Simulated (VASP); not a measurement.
Crystal: TiRh3.

```xyz
4
Lattice="3.8220 0.0000 0.0000 0.0000 3.8220 0.0000 0.0000 0.0000 3.8220" Properties=species:S:1:pos:R:3 pbc="T T T"
Ti    0.0000    0.0000    0.0000
Rh    0.0000    1.9110    1.9110
Rh    1.9110    0.0000    1.9110
Rh    1.9110    1.9110    0.0000
```

```yaml
Program: VASP 6.6.1
Task: relaxation of cell and atoms
Functional: LDA
Potentials_or_basis: VASP PAW LDA potentials, release 64 (Ti_sv, Rh_pv)
Cutoff: 500 eV
k_mesh: 5 × 5 × 5
Occupations: gaussian, width 0.05 eV
Spin: no spin polarisation
```

At the start: pressure -9.7 GPa; volume 13.96 Å³/atom.

Question: Where does the relaxation end?

Answer: Over 4 steps the energy falls by 16.4 meV/atom and the volume is 13.44 Å³/atom (-3.7 %); space group Pm-3m (No. 221, to 0.1 Å) before and after.

The path:
```
step  energy change (eV)  largest force (eV/Å)  pressure (GPa)  volume (Å³)
   1              0.0000                0.0000           -9.71        55.83
   2              0.3146                0.0000           29.64        49.27
   3             -0.0656                0.0000           -0.33        53.80
   4             -0.0657                0.0000           -0.07        53.75
```

Final structure:
```yaml
crystal:
  lattice:
    - [3.77383, 0.00000, 0.00000]
    - [0.00000, 3.77383, 0.00000]
    - [0.00000, 0.00000, 3.77383]
  atoms:
    - { symbol: Ti, position: [0.00000, 0.00000, 0.00000] }
    - { symbol: Rh, position: [0.00000, 0.50000, 0.50000] }
    - { symbol: Rh, position: [0.50000, 0.00000, 0.50000] }
    - { symbol: Rh, position: [0.50000, 0.50000, 0.00000] }
```

Time and hardware: the LDA cell relaxation behind this (4 atoms in its input) took 47 s of wall time on one MPI rank of Intel Xeon 8481C. Launch command: `mpirun -np 1 vasp_std > vasp.out`. The host was shared with other jobs, which can slow a run.
